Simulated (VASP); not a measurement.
A run of VASP 6.6.1 is set up as follows.

Contents of INCAR:

```
SYSTEM = RuPt3
ALGO = Normal
EDIFF = 1E-7
ENCUT = 520
GGA = PE
ISIF = 2
ISMEAR = 0
ISPIN = 2
LASPH = .True.
LCHARG = .False.
LMAXMIX = 4
LORBIT = 11
LREAL = .False.
LWAVE = .False.
MAGMOM = 1.49 1.49 0.26 0.26 0.26 0.26 0.26 0.26
NBANDS = 58
NELM = 150
PREC = Accurate
SIGMA = 0.1
```

The input KPOINTS:

```
k-points
0
Gamma
  8 8 8
  0 0 0
```

File POSCAR:

```
RuPt3
1.0
    5.0252924596      0.0000000000      0.0000000000
    0.0000000000      5.0252924596      0.0000000000
    0.0000000000      0.0000000000      5.0252924596
Ru Pt
2 6
Direct
    0.0000000000      0.0000000000      0.0000000000
    0.5000000000      0.5000000000      0.5000000000
    0.2500000000      0.0000000000      0.5000000000
    0.5000000000      0.7500000000      0.0000000000
    0.7500000000      0.0000000000      0.5000000000
    0.5000000000      0.2500000000      0.0000000000
    0.0000000000      0.5000000000      0.7500000000
    0.0000000000      0.5000000000      0.2500000000
```

Potentials or basis: VASP PAW PBE potentials, release 64 (Ru_pv, Pt).

The run is started by

```sh
$ cat potpaw_PBE.64/Ru_pv/POTCAR potpaw_PBE.64/Pt/POTCAR > POTCAR
$ mpirun -np 1 vasp_std > vasp.out
```

Task: What does it give for the pressure?

Result: -0.4 GPa.

Task: Predict the net moment.

Result: 4.23 μB per cell.

Task: Predict the site moments.

Result: Ru +1.38; Pt +0.23 μB.

Timing: the PBE single point behind this (8 atoms in its input) took 11 min on one MPI rank of AMD EPYC (Zen 3). The host was shared with other jobs.
